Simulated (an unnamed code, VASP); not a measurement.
**One calculation of FeCo, two programs**

File POSCAR:

```
FeCo
1.0
    2.8096074557      0.0000000000      0.0000000000
    0.0000000000      2.8096074557      0.0000000000
    0.0000000000      0.0000000000      2.8096074557
Fe Co
1 1
Direct
    0.5000000000      0.5000000000      0.5000000000
    0.0000000000      0.0000000000      0.0000000000
```

Contents of INCAR.step1:

```
SYSTEM = FeCo
ALGO = Normal
EDIFF = 1E-5
ENCUT = 660
GGA = PE
GGA_COMPAT = .FALSE.
ISMEAR = 0
ISPIN = 2
LASPH = .TRUE.
LCHARG = .FALSE.
LMAXMIX = 4
LREAL = .FALSE.
LWAVE = .TRUE.
MAGMOM = 3.41 2.16
NBANDS = 20
NELM = 200
PREC = Accurate
SIGMA = 0.1
```

Contents of INCAR.step2:

```
SYSTEM = FeCo
ALGO = Normal
EDIFF = 1E-6
ENCUT = 660
GGA_COMPAT = .FALSE.
ISIF = 2
ISMEAR = 0
ISPIN = 2
ISTART = 1
LASPH = .TRUE.
LCHARG = .TRUE.
LELF = .TRUE.
LMAXMIX = 4
LMIXTAU = .TRUE.
LORBIT = 11
LREAL = .FALSE.
LVHAR = .TRUE.
LWAVE = .FALSE.
MAGMOM = 3.41 2.16
METAGGA = R2SCAN
NBANDS = 20
NELM = 200
PREC = Accurate
SIGMA = 0.1
```

KPOINTS

```
k-points
0
G
  14 14 14
  0 0 0
```

Input for the unnamed code:

```yaml
crystal:
  lattice:
    - [2.8096074557, 0.0, 0.0]
    - [0.0, 2.8096074557, 0.0]
    - [0.0, 0.0, 2.8096074557]
  atoms:
    - { symbol: Fe, position: [0.5, 0.5, 0.5], spin: 3.41 }
    - { symbol: Co, position: [0.0, 0.0, 0.0], spin: 2.16 }
basis:
  ecutwfc: 500
kpoints:
  mp_grid: { grid: [14, 14, 14] }
hamiltonian:
  xc: r2scan
scf:
  occupations: { method: gaussian, width: 0.1 }
output:
  forces: true
  stress: true
  eigenvalues: true
  populations: true
magnetization:
  spin_polarized: true
```

Alike in both runs: task single point; functional r2SCAN; k mesh 14 × 14 × 14; occupations gaussian, width 0.1 eV; collinear spin.

|  | VASP | unnamed code |
| --- | --- | --- |
| version | VASP 6.6.1 | unnamed code |
| potentials or method | VASP PAW PBE potentials, release 64 (Fe, Co) | scalar-relativistic, plane waves, PAW |
| plane-wave cutoff (eV) | 660 | 500 |
| valence electrons in the cell | 17 | 33 |

|  | VASP | unnamed code | unnamed code less VASP |
| --- | --- | --- | --- |
| gap on the k mesh at the Fermi level (eV) | none | none | - |
| pressure (GPa) | 6.1 | 6.6 | +0.50 |
| net moment per atom (μB) | 2.39 | 2.39 | +0.007 |
| size of the moment on the site where the two differ most (μB) | 1.86 | 1.95 | +0.088 |

VASP's potentials were made for PBE, not for r2SCAN. Site moments also hang on the region over which each program counts them. A gap of «none» marks a metal or a gap that the smearing closes. With one functional, cell and mesh, what is left measures potentials, basis and numerics. VASP's potentials hold 17 valence electrons a cell and the unnamed code's 33, so a difference there can come from the potentials and not from the codes. The unnamed code's warnings: stability check not made.

How long it took:

- unnamed code: 44 s of wall time on 1 thread of an Intel Xeon Platinum 8259CL (Skylake/Cascade Lake), started by `dft run input.yaml --threads 1 --pin off --max-ram 2560MiB --backend cpu --events-out ev --progress --plain --runs-dir out`.

Each time is that of a single run on a shared host, so it is rough. A run may also have computed things that aren't shown. The unnamed code was a development build. These times show the scale of the cost.
